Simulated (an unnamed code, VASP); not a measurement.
CdSe in VASP and in the unnamed code

```
Cd Se
1.0
     0.00000    3.07027    3.07027
     3.07027    0.00000    3.07027
     3.07027    3.07027    0.00000
Cd Se
1 1
Direct
  0.00000 0.00000 0.00000
  0.25000 0.25000 0.25000
```

Alike in both runs: task single point; functional LDA; k mesh 6 × 6 × 6; occupations gaussian, width 0.1 eV; no spin polarisation.

```csv
,VASP,unnamed code
version,VASP 6.6.1,unnamed code
potentials or method,"VASP PAW LDA potentials, release 64 (Cd, Se), cutoff 520 eV","scalar-relativistic, plane waves, PAW"
valence electrons in the cell,18,36
```

VASP gave:

- gap on the k mesh at the Fermi level (eV): 0.30
- least direct gap on the mesh (eV): 0.30
- pressure (GPa): -2.9

Question: What did the unnamed code give for the same quantities?

Answer: gap on the k mesh at the Fermi level (eV): 0.27; least direct gap on the mesh (eV): 0.27; pressure (GPa): -3.2.

LDA's correlation is that of Perdew and Zunger in VASP and of Perdew and Wang (1992) in the unnamed code. VASP's potentials hold 18 valence electrons a cell and the unnamed code's 36, so a difference there can come from the potentials and not from the codes.

Cost of the runs:

|  | VASP | unnamed code |
| --- | --- | --- |
| wall time | not given | 1.4 s |
| run on | 1 core | 2 threads |
| processor | Intel Xeon Platinum 8559C (Emerald Rapids) | AMD EPYC 7R43 (Zen 3) |
| launch command | `mpirun -np 1 vasp_std > vasp.out` | `dft run input.yaml --threads 2 --pin off --max-ram 6144MiB --backend cpu --events-out ev --progress --plain --runs-dir out` |

Each run was timed once on a shared host, so it is rough. A run may also have computed things that aren't shown. The unnamed code was a development build. These times show the scale of the cost.
